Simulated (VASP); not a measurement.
# Ru5C2 in VASP: further runs, part 2 of 2

VASP 6.6.1. Earlier steps stand in the parts before.

## 3. Relaxation of the atoms, PBE+D3(BJ)

The input, INCAR:

```
PREC = Accurate
ENCUT = 520
EDIFF = 1E-6
ISMEAR = 0
SIGMA = 0.05
LREAL = False
LASPH = True
NELM = 100
ALGO = Normal
ISIF = 2
LWAVE = False
LCHARG = False
LDIPOL = True
IDIPOL = 3
DIPOL = 0.5 0.5 0.528
GGA = PE
IVDW = 12
IBRION = 2
NSW = 100
EDIFFG = -0.02
```

The input, KPOINTS:

```
regular mesh
0
Gamma
  16 16 1
```

The input, POSCAR:

```
Ru5C2
1.0
    2.7060000000      0.0000000000      0.0000000000
   -1.3530000000      2.3434647426      0.0000000000
    0.0000000000      0.0000000000     26.7640000000
Ru C
5 2
Selective dynamics
Direct
    0.0000000000      0.0000000000      0.2989089822  F F F
    0.3333333333      0.6666666667      0.3789044986  F F F
    0.0000000000      0.0000000000      0.4589000149  T T T
    0.3333333333      0.6666666667      0.5388955313  T T T
    0.0000000000      0.0000000000      0.6188910477  T T T
    0.3333333333      0.6666666667      0.7010910178  T T T
    0.6666666667      0.3333333333      0.7010910178  T T T
```

Potentials or basis: VASP PAW PBE potentials, release 64 (Ru_pv, C).

Command:

```
> cat potpaw_PBE.64/Ru_pv/POTCAR potpaw_PBE.64/C/POTCAR > POTCAR
> mpirun -np 1 vasp_std > vasp.out
```

OUTCAR:

```text
PREC = Accurate
   ENCUT = 520
   EDIFF = 1E-6
   ISMEAR = 0
   LREAL = False
   LASPH = True
   NELM = 100
   ISIF = 2
   GGA = PE
   IVDW = 12
   IBRION = 2
   NSW = 100
   EDIFFG = -0.02
 IVDW          = 12

 ion  position               nearest neighbor table
   1  0.000  0.000  0.299-   2 2.65   2 2.65   2 2.65
   2  0.333  0.667  0.379-   3 2.65   3 2.65   3 2.65   1 2.65   1 2.65   1 2.65
   3  0.000  0.000  0.459-   2 2.65   2 2.65   2 2.65   4 2.65   4 2.65   4 2.65
   4  0.333  0.667  0.539-   3 2.65   5 2.65   3 2.65   5 2.65   3 2.65   5 2.65
   5  0.000  0.000  0.619-   4 2.65   4 2.65   4 2.65   7 2.70   6 2.70   7 2.70   6 2.70   7 2.70
                             6 2.70
   6  0.333  0.667  0.701-   7 1.56   7 1.56   7 1.56   5 2.70   5 2.70   5 2.70
   7  0.667  0.333  0.701-   6 1.56   6 1.56   6 1.56   5 2.70   5 2.70   5 2.70

  LATTYP: Found a hexagonal cell.
 ALAT       =     2.7060000000
 C/A-ratio  =     9.8906134516

  Lattice vectors:

 A1 = (   2.7060000000,   0.0000000000,   0.0000000000)
 A2 = (  -1.3530000000,   2.3434647426,   0.0000000000)
 A3 = (   0.0000000000,   0.0000000000,  26.7640000000)

Analysis of symmetry for initial positions (statically):
=====================================================================
 Subroutine PRICEL returns:
 Original cell was already a primitive cell.

 Routine SETGRP: Setting up the symmetry group for a
 hexagonal supercell.

 Subroutine GETGRP returns: Found  6 space group operations
 (whereof  6 operations were pure point group operations)
 out of a pool of 24 trial point group operations.

The static configuration has the point symmetry C_3v.

Analysis of symmetry for dynamics (positions and initial velocities):
=====================================================================
 Subroutine PRICEL returns:
 Original cell was already a primitive cell.

 Routine SETGRP: Setting up the symmetry group for a
 hexagonal supercell.

 Subroutine GETGRP returns: Found  6 space group operations
 (whereof  6 operations were pure point group operations)
[... 165 lines left out ...]

 dipolmoment           0.000000      0.000000      0.018344 electrons x Angstroem

--------------------------------------- Ionic step        1  -------------------------------------------

 number of electron      77.9999986 magnetization

 Free energy of the ion-electron system (eV)
  ---------------------------------------------------
  ext. energy  EPLUGINS =         0.00000000
  ---------------------------------------------------
  free energy    TOTEN  =       -61.26334799 eV

  energy without entropy =      -61.25885071  energy(sigma->0) =      -61.26109935

------------------------ aborting loop because EDIFF is reached ----------------------------------------

 Edisp (eV)   -2.85969

 E8    (eV) :    -1.2918
[... 120 lines left out ...]
  FREE ENERGIE OF THE ION-ELECTRON SYSTEM (eV)
  ---------------------------------------------------
  free  energy   TOTEN  =       -64.1712993401 eV

  energy  without entropy=      -64.1664454880  energy(sigma->0) =      -64.16887241

[... ionic steps 4 to 22 ...]

--------------------------------------- Ionic step       23  -------------------------------------------

 number of electron      77.9999990 magnetization

------------------------ aborting loop because EDIFF is reached ----------------------------------------
[... 85 lines left out ...]
--------------------------------------- Ionic step       25  -------------------------------------------

 number of electron      77.9999990 magnetization

 dipolmoment           0.000000      0.000000     -0.033161 electrons x Angstroem

 Free energy of the ion-electron system (eV)
  ---------------------------------------------------
  ext. energy  EPLUGINS =         0.00000000
  ---------------------------------------------------
  free energy    TOTEN  =       -61.30685909 eV

  energy without entropy =      -61.30130256  energy(sigma->0) =      -61.30408082

 E-fermi :   3.5121     XC(G=0):  -7.3596

 val. band max:        3.4923181313   @ k =   0.2500  -0.0000   0.0000
 cond. band min:       3.5200843415   @ k =   0.5000  -0.0000   0.0000
 fundamental gap:      0.0277662101
 Fermi energy:         3.5120571247

 k-point     1 :       0.0000    0.0000    0.0000
  band No.  band energies     occupation
      1     -40.1887      2.00000
      2     -39.9180      2.00000
      3     -39.4506      2.00000
      4     -39.3506      2.00000
      5     -39.3506      2.00000
      6     -39.2436      2.00000
[... 1165 lines left out ...]
     45       5.7095      0.00000
     46       6.1723      0.00000

 [... further k-points ...]

------------------------ aborting loop because EDIFF is reached ----------------------------------------

 vacuum level on the upper side and lower side of the slab       (xc-potential included)        -0.529         0.389

 Edisp (eV)   -2.91379

 E8    (eV) :    -1.3108

  FORCE on cell =-STRESS in cart. coord.  units (eV):
  Direction    XX          YY          ZZ          XY          YZ          ZX
  --------------------------------------------------------------------------------------
  -------------------------------------------------------------------------------------
  Total     -11.37580   -11.37580    -1.65325     0.00000     0.00000     0.00000
  in kB    -107.38791  -107.38791   -15.60676     0.00000     0.00000     0.00000
  external pressure =      -76.79 kB  Pullay stress =        0.00 kB
[... 22 lines left out ...]
  FREE ENERGIE OF THE ION-ELECTRON SYSTEM (eV)
  ---------------------------------------------------
  free  energy   TOTEN  =       -64.2206539307 eV

  energy  without entropy=      -64.2150973930  energy(sigma->0) =      -64.21787566

 reached required accuracy - stopping structural energy minimisation

 vacuum level on the upper side and lower side of the slab         7.590         8.525
```

OSZICAR:

```text
N       E                     dE             d eps       ncg     rms          rms(c)
DAV:   1     0.835835967903E+03    0.83584E+03   -0.48425E+04  3368   0.165E+03
[... 322 lines left out ...]
DAV:   3    -0.613072841469E+02    0.99650E-04   -0.10231E-02  3704   0.536E-01    0.149E-01
DAV:   4    -0.613069164103E+02    0.36774E-03   -0.22956E-03  3602   0.255E-01    0.626E-02
DAV:   5    -0.613068630485E+02    0.53362E-04   -0.28744E-04  3620   0.118E-01    0.196E-02
DAV:   6    -0.613068718858E+02   -0.88373E-05   -0.14345E-04  3582   0.783E-02    0.266E-02
DAV:   7    -0.613068728126E+02   -0.92673E-06   -0.45694E-05  3492   0.619E-02    0.244E-02
DAV:   8    -0.613068585370E+02    0.14276E-04   -0.69989E-05  3176   0.393E-02    0.382E-03
DAV:   9    -0.613068590935E+02   -0.55647E-06   -0.30473E-06  2426   0.142E-02
  25 F= -.64220654E+02 E0= -.64217876E+02  d E =-.145679E-03
```

Wall time 46 min (1 thread of AMD EPYC 9R45 (Zen 5), shared host); peak memory 0.36 GiB.

Results:

```
Free energy                : -64.2207 eV
Energy gained by relaxing  : 13.9 meV/atom
Ionic steps                : 25
Band gap on the k mesh     : zero (bands 39 and 40 overlap by 2.37 eV)
Dispersion energy per atom : -0.416 eV
```

The path:
```tsv
step	energy change (eV)	largest force on free atoms (eV/Å)	pressure (GPa)
1	0.0000	0.9860	-8.08
2	-0.0479	0.3379	-7.51
3	-0.0483	0.3166	-7.44
4	-0.0581	0.3156	-7.25
5	-0.0731	0.3350	-6.75
6	-0.0805	0.3086	-6.77
7	-0.0851	0.2643	-6.79
8	-0.0883	0.0758	-6.77
9	-0.0885	0.0746	-6.77
10	-0.0890	0.0641	-6.79
11	-0.0905	0.0759	-6.90
12	-0.0925	0.1243	-7.09
13	-0.0933	0.2213	-7.48
14	-0.0936	0.2153	-7.49
15	-0.0943	0.1976	-7.54
16	-0.0954	0.1632	-7.63
17	-0.0965	0.0938	-7.81
18	-0.0965	0.0737	-7.86
19	-0.0968	0.0587	-7.84
20	-0.0972	0.0583	-7.79
21	-0.0972	0.0582	-7.78
22	-0.0974	0.0313	-7.75
23	-0.0975	0.0434	-7.70
24	-0.0976	0.0252	-7.69
25	-0.0976	0.0197	-7.68
```

Final structure:
```xyz
7
Lattice="2.7060 0.0000 0.0000 -1.3530 2.3435 0.0000 0.0000 0.0000 26.7640" Properties=species:S:1:pos:R:3 pbc="T T T"
Ru    0.0000    0.0000    8.0000
Ru    0.0000    1.5623   10.1410
Ru    0.0000    0.0000   12.2531
Ru    0.0000    1.5623   14.4202
Ru    0.0000    0.0000   16.4596
C     0.0000    1.5623   18.9433
C     1.3530    0.7812   18.9382
```

Levels at points of the mesh, in eV from the Fermi level:
```tsv
k point	band 35	band 36	band 37	band 38	band 39	band 40	band 41	band 42
(0.00, 0.00, 0.00)	-2.12	-1.88	-1.88	-1.05	-1.05	-0.82	-0.28	-0.28
(0.50, 0.00, 0.00)	-0.64	0.01	0.50	0.96	1.25	1.35	1.45	1.56
```

The gap in the log of VASP goes by the Fermi energy; the results here count the filled bands.